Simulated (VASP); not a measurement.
# Cs2NaBrF6 (Fm-3m) in VASP: relaxation of the atoms with PBEsol

Aim: the relaxation of the atoms of Cs2NaBrF6 with PBEsol.

Program: VASP 6.6.1. These are calculated values, not measurements. Logs are shortened: lines on timing, memory, paths and dates and some standing lists are left out, and cuts for length are marked.

### 1 The cell of the first run

It takes space group Fm-3m (No. 225, cubic). Conventional cell: a = 9.183 Å, b = 9.183 Å, c = 9.183 Å, α = 90.00°, β = 90.00°, γ = 90.00°. Within 3.0 Å of F (site symmetry 4mm) lie 1 Br at 2.30 Å and 1 Na at 2.30 Å. Within 3.0 Å of Br (site symmetry m-3m) lie 6 F at 2.30 Å. Within 4.3 Å of Cs (site symmetry -43m) lie 12 F at 3.25 Å and 4 Br at 3.98 Å and 4 Na at 3.98 Å. Na (site symmetry m-3m) has 6 F at 2.30 Å within 3.0 Å.

### 2 Relaxation of the atoms, PBEsol

Input file INCAR:

```
PREC     = Accurate       # precision mode
ENCUT    = 520            # plane-wave cutoff, eV
EDIFF    = 1E-6           # SCF threshold, eV
ISMEAR   = 1              # smearing method
SIGMA    = 0.0385         # smearing width, eV
LREAL    = False          # projectors in reciprocal space
LASPH    = True           # aspherical terms in the spheres
NELM     = 60             # most SCF steps
ALGO     = Normal         # electronic algorithm
ISIF     = 2              # what is computed and relaxed
LWAVE    = False          # write WAVECAR
LCHARG   = False          # write CHGCAR
GGA      = PS             # functional
IBRION   = 2              # ionic algorithm
NSW      = 80             # ionic steps
EDIFFG   = -0.03          # ionic threshold
KPAR     = 2
```

Input file KPOINTS:

```
Automatic mesh
0
Gamma
  6 6 6
```

Input file POSCAR:

```
Cs2NaBrF6
1.0
    0.0000000000      4.5913830000      4.5913830000
    4.5913830000      0.0000000000      4.5913830000
    4.5913830000      4.5913830000      0.0000000000
F Br Cs Na
6 1 2 1
Direct
    0.7500000000      0.2500000000      0.2500000000
    0.2500000000      0.7500000000      0.2500000000
    0.2500000000      0.7500000000      0.7500000000
    0.7500000000      0.2500000000      0.7500000000
    0.2500000000      0.2500000000      0.7500000000
    0.7500000000      0.7500000000      0.2500000000
    0.0000000000      0.0000000000      0.0000000000
    0.2500000000      0.2500000000      0.2500000000
    0.7500000000      0.7500000000      0.7500000000
    0.5000000000      0.5000000000      0.5000000000
```

Potentials or basis: VASP PAW PBE potentials, release 64 (F, Br, Cs_sv, Na_pv).

Run with:

```sh
> cat potpaw_PBE.64/F/POTCAR potpaw_PBE.64/Br/POTCAR potpaw_PBE.64/Cs_sv/POTCAR potpaw_PBE.64/Na_pv/POTCAR > POTCAR
> mpirun -np 2 vasp_std > vasp.out
```

OUTCAR:

```text
PREC = Accurate
   ENCUT = 520
   EDIFF = 1E-6
   ISMEAR = 1
   LREAL = False
   LASPH = True
   NELM = 60
   ISIF = 2
   GGA = PS
   IBRION = 2
   NSW = 80
   EDIFFG = -0.03

 ion  position               nearest neighbor table
   1  0.750  0.250  0.250-   7 2.30  10 2.30
   2  0.250  0.750  0.250-   7 2.30  10 2.30
   3  0.250  0.750  0.750-   7 2.30  10 2.30
   4  0.750  0.250  0.750-   7 2.30  10 2.30
   5  0.250  0.250  0.750-   7 2.30  10 2.30
   6  0.750  0.750  0.250-   7 2.30  10 2.30
   7  0.000  0.000  0.000-   1 2.30   2 2.30   3 2.30   4 2.30   5 2.30   6 2.30
   8  0.250  0.250  0.250-
   9  0.750  0.750  0.750-
  10  0.500  0.500  0.500-   1 2.30   2 2.30   3 2.30   4 2.30   5 2.30   6 2.30

  LATTYP: Found a face centered cubic cell.
 ALAT       =     9.1827660000

  Lattice vectors:

 A1 = (   0.0000000000,   4.5913830000,   4.5913830000)
 A2 = (   4.5913830000,   0.0000000000,   4.5913830000)
 A3 = (   4.5913830000,   4.5913830000,   0.0000000000)

Analysis of symmetry for initial positions (statically):
=====================================================================
 Subroutine PRICEL returns:
 Original cell was already a primitive cell.

 Routine SETGRP: Setting up the symmetry group for a
 face centered cubic supercell.

 Subroutine GETGRP returns: Found 48 space group operations
 (whereof 48 operations were pure point group operations)
 out of a pool of 48 trial point group operations.

The static configuration has the point symmetry O_h .

Analysis of symmetry for dynamics (positions and initial velocities):
=====================================================================
 Subroutine PRICEL returns:
 Original cell was already a primitive cell.

 Routine SETGRP: Setting up the symmetry group for a
 face centered cubic supercell.

 Subroutine GETGRP returns: Found 48 space group operations
 (whereof 48 operations were pure point group operations)
 out of a pool of 48 trial point group operations.

The dynamic configuration has the point symmetry O_h .

 Subroutine INISYM returns: Found 48 space group operations
 (whereof 48 operations are pure point group operations),
 and found     1 'primitive' translations

----------------------------------------------------------------------------------------

                                     Primitive cell

  volume of cell :     193.5800

  direct lattice vectors                    reciprocal lattice vectors
     0.000000000  4.591383000  4.591383000    -0.108899650  0.108899650  0.108899650
     4.591383000  0.000000000  4.591383000     0.108899650 -0.108899650  0.108899650
     4.591383000  4.591383000  0.000000000     0.108899650  0.108899650 -0.108899650

  length of vectors
     6.493196109  6.493196109  6.493196109     0.188619726  0.188619726  0.188619726

  position of ions in fractional coordinates (direct lattice)
     0.750000000  0.250000000  0.250000000
     0.250000000  0.750000000  0.250000000
     0.250000000  0.750000000  0.750000000
     0.750000000  0.250000000  0.750000000
     0.250000000  0.250000000  0.750000000
     0.750000000  0.750000000  0.250000000
     0.000000000  0.000000000  0.000000000
     0.250000000  0.250000000  0.250000000
     0.750000000  0.750000000  0.750000000
     0.500000000  0.500000000  0.500000000

  ion indices of the primitive-cell ions
   primitive index   ion index
                 1           1
                 2           2
                 3           3
                 4           4
                 5           5
                 6           6
                 7           7
                 8           8
                 9           9
                10          10

----------------------------------------------------------------------------------------

 KPOINTS: Automatic mesh

Automatic generation of k-mesh.
 Grid dimensions read from file:
 generate k-points for:    6    6    6

 Generating k-lattice:

  Cartesian coordinates                     Fractional coordinates (reciprocal lattice)
    -0.018149942  0.018149942  0.018149942     0.166666667  0.000000000  0.000000000
     0.018149942 -0.018149942  0.018149942     0.000000000  0.166666667  0.000000000
     0.018149942  0.018149942 -0.018149942     0.000000000  0.000000000  0.166666667

  Length of vectors
     0.031436621  0.031436621  0.031436621

  Shift w.r.t. Gamma in fractional coordinates (k-lattice)
     0.000000000  0.000000000  0.000000000

 Subroutine IBZKPT returns following result:
 ===========================================

 Found     16 irreducible k-points:

 Following reciprocal coordinates:
            Coordinates               Weight
  0.000000  0.000000  0.000000      1.000000
  0.166667  0.000000  0.000000      8.000000
  0.333333  0.000000  0.000000      8.000000
  0.500000  0.000000  0.000000      4.000000
  0.166667  0.166667  0.000000      6.000000
  0.333333  0.166667  0.000000     24.000000
[... 8 lines left out ...]
 -0.333333  0.333333  0.166667     24.000000
 -0.333333  0.500000  0.166667     12.000000
   k-points           NKPTS =     16   k-points in BZ     NKDIM =     16   number of bands    NBANDS=     44
   number of dos      NEDOS =    301   number of ions     NIONS =     10
   total plane-waves  NPLWV = 110592
   dimension x,y,z NGX =    48 NGY =   48 NGZ =   48
   dimension x,y,z NGXF=    96 NGYF=   96 NGZF=   96
   ions per type =               6   1   2   1
   NGX,Y,Z   is equivalent  to a cutoff of  12.29, 12.29, 12.29 a.u.
   NGXF,Y,Z  is equivalent  to a cutoff of  24.58, 24.58, 24.58 a.u.
 SYSTEM =  unknown system
   PREC   = accura    normal or accurate (medium, high low for compatibility)
   ISTART =      0    job   : 0-new  1-cont  2-samecut
   ICHARG =      2    charge: 1-file 2-atom 10-const
   ISPIN  =      1    spin polarized calculation?
   LNONCOLLINEAR =      F non collinear calculations
   LSORBIT =      F    spin-orbit coupling
   LASPH  =      T    aspherical Exc in radial PAW
   ENCUT  =  520.0 eV  38.22 Ry    6.18 a.u.  12.07 12.07 12.07*2*pi/ulx,y,z
   NELM   =     60;   NELMIN=  2; NELMDL= -5     # of ELM steps
   EDIFF  = 0.1E-05   stopping-criterion for ELM
   LREAL  =      F    real-space projection
   EDIFFG = -.3E-01   stopping-criterion for IOM
   NSW    =     80    number of steps for IOM
   IBRION =      2    ionic relax: 0-MD 1-quasi-New 2-CG
   NFREE  =      1    steps in history (QN), initial steepest desc. (CG)
   ISIF   =      2    stress and relaxation
   ISYM   =      2    0-nonsym 1-usesym 2-fastsym
   POTIM  = 0.5000    time-step for ionic-motion
   TEBEG  =    0.0;   TEEND  =   0.0 temperature during run
   PSTRESS=    0.0 pullay stress
   NELECT =      74.0000    total number of electrons
   NUPDOWN=      -1.0000    fix difference up-down
   EMIN   =  10.00;   EMAX   =-10.00  energy-range for DOS
   EFERMI =   0.00;   METHOD = LEGACY
   ISMEAR =     1;   SIGMA  =   0.04  broadening in eV -4-tet -1-fermi 0-gaus
   EFERMI_NEDOS =   21; number of points for ismear=-14 and -15
   IALGO  =     38    algorithm
   IMIX   =      4    mixing-type and parameters
     AMIX     =   0.40;   BMIX     =  1.00
     AMIX_MAG =   1.60;   BMIX_MAG =  1.00
  volume/ion in A,a.u.               =      19.36       130.63
  Fermi-wavevector in a.u.,A,eV,Ry     =   1.188133  2.245247 19.206815  1.411661
  Thomas-Fermi vector in A             =   2.324270
   LORBIT       =      0    0 simple, 1 ext, 2 COOP (PROOUT), +10 PAW based schemes
   GGA     = PS    functional components
   LHFCALC =     F    Hartree Fock is set to
   AEXX    =    0.0000 exact exchange contribution
   IVDW    =     0    specifies the selected vdW correction
   LEPSILON=     F    determine dielectric tensor
   LRPA    =     F    only Hartree local field effects (RPA)
 conjugate gradient relaxation of ions
 non-spin polarized calculation
 Methfessel and Paxton  Order N= 1 SIGMA  =   0.04
  energy-cutoff  :      520.00
  volume of cell :      193.58
 maximum number of plane-waves:      5237
   NGX = 25   NGY = 25   NGZ = 25

--------------------------------------- Ionic step        1  -------------------------------------------

 number of electron      73.9999981 magnetization

 Free energy of the ion-electron system (eV)
  ---------------------------------------------------
  ext. energy  EPLUGINS =         0.00000000
  ---------------------------------------------------
  free energy    TOTEN  =       -35.07538052 eV

  energy without entropy =      -35.07630764  energy(sigma->0) =      -35.07568956

------------------------ aborting loop because EDIFF is reached ----------------------------------------

  FORCE on cell =-STRESS in cart. coord.  units (eV):
  Direction    XX          YY          ZZ          XY          YZ          ZX
  --------------------------------------------------------------------------------------
  -------------------------------------------------------------------------------------
  Total       -3.9524532     -3.9524532     -3.9524532      0.0000000     -0.0000000     -0.0000000
  in kB      -32.7127273    -32.7127273    -32.7127273      0.0000000     -0.0000000     -0.0000000
  external PRESSURE =     -32.7127273 kB  Pullay stress =       0.0000000 kB
[... 29 lines left out ...]
  energy  without entropy=      -35.0763076404  energy(sigma->0) =      -35.07568956

--------------------------------------- Ionic step        2  -------------------------------------------

 number of electron      73.9999994 magnetization

 E-fermi :  -0.0302     XC(G=0):  -8.9484

 val. band max:       -0.0340740516   @ k =  -0.1667   0.1667   0.0000
 cond. band min:      -0.0265004808   @ k =   0.5000   0.3333   0.0000
 fundamental gap:      0.0075735707
 Fermi energy:        -0.0302475330

 k-point     1 :       0.0000    0.0000    0.0000
  band No.  band energies     occupation
      1     -21.9654      2.00000
      2     -21.7282      2.00000
      3     -21.7282      2.00000
      4     -21.7282      2.00000
      5     -21.4431      2.00000
      6     -21.4431      2.00000
[... 782 lines left out ...]
  energy  without entropy=      -35.1606445139  energy(sigma->0) =      -35.15996969

--------------------------------------- Ionic step        3  -------------------------------------------

 number of electron      73.9999988 magnetization

 Free energy of the ion-electron system (eV)
  ---------------------------------------------------
  ext. energy  EPLUGINS =         0.00000000
  ---------------------------------------------------
  free energy    TOTEN  =       -35.22291077 eV

  energy without entropy =      -35.22401123  energy(sigma->0) =      -35.22327759

 E-fermi :   0.4067     XC(G=0):  -8.9317

 val. band max:        0.4022218271   @ k =  -0.1667   0.1667   0.0000
 cond. band min:       0.4107869749   @ k =   0.5000   0.3333   0.0000
 fundamental gap:      0.0085651478
 Fermi energy:         0.4067169219

 k-point     1 :       0.0000    0.0000    0.0000
  band No.  band energies     occupation
      1     -22.0384      2.00000
      2     -21.7481      2.00000
      3     -21.7481      2.00000
      4     -21.7481      2.00000
      5     -21.4310      2.00000
      6     -21.4310      2.00000
[... 778 lines left out ...]
  FREE ENERGIE OF THE ION-ELECTRON SYSTEM (eV)
  ---------------------------------------------------
  free  energy   TOTEN  =       -35.2229107717 eV

  energy  without entropy=      -35.2240112313  energy(sigma->0) =      -35.22327759

 reached required accuracy - stopping structural energy minimisation
```

It took 7.4 min on 2 MPI ranks of Intel Xeon Platinum 8259CL at 2.50GHz (Skylake/Cascade Lake), shared host; peak memory 0.4 GiB.

Results:

| Quantity | Value |
| --- | --- |
| Free energy | -35.2229 eV |
| Energy gained by relaxing | 14.8 meV/atom |
| Ionic steps | 3 |
| Pressure after relaxing | -2.1 GPa |
| Band gap on the k mesh | zero (bands 37 and 38 overlap by 0.15 eV) |

Step by step:
```
step  energy change (eV)  largest force (eV/Å)  pressure (GPa)
   1              0.0000                0.5889           -3.27
   2             -0.0843                0.3972           -2.95
   3             -0.1475                0.0123           -2.13
```

Final structure:
```
F Br Cs Na
1.0
     0.00000    4.59138    4.59138
     4.59138    0.00000    4.59138
     4.59138    4.59138    0.00000
F Br Cs Na
6 1 2 1
Direct
  0.75889 0.24111 0.24111
  0.24111 0.75889 0.24111
  0.24111 0.75889 0.75889
  0.75889 0.24111 0.75889
  0.24111 0.24111 0.75889
  0.75889 0.75889 0.24111
  0.00000 0.00000 0.00000
  0.25000 0.25000 0.25000
  0.75000 0.75000 0.75000
  0.50000 0.50000 0.50000
```

Caveat: the PAW data sets were made with another functional, which shifts forces and pressure a little; spin-orbit coupling is left out, which moves the levels of the heavy elements.
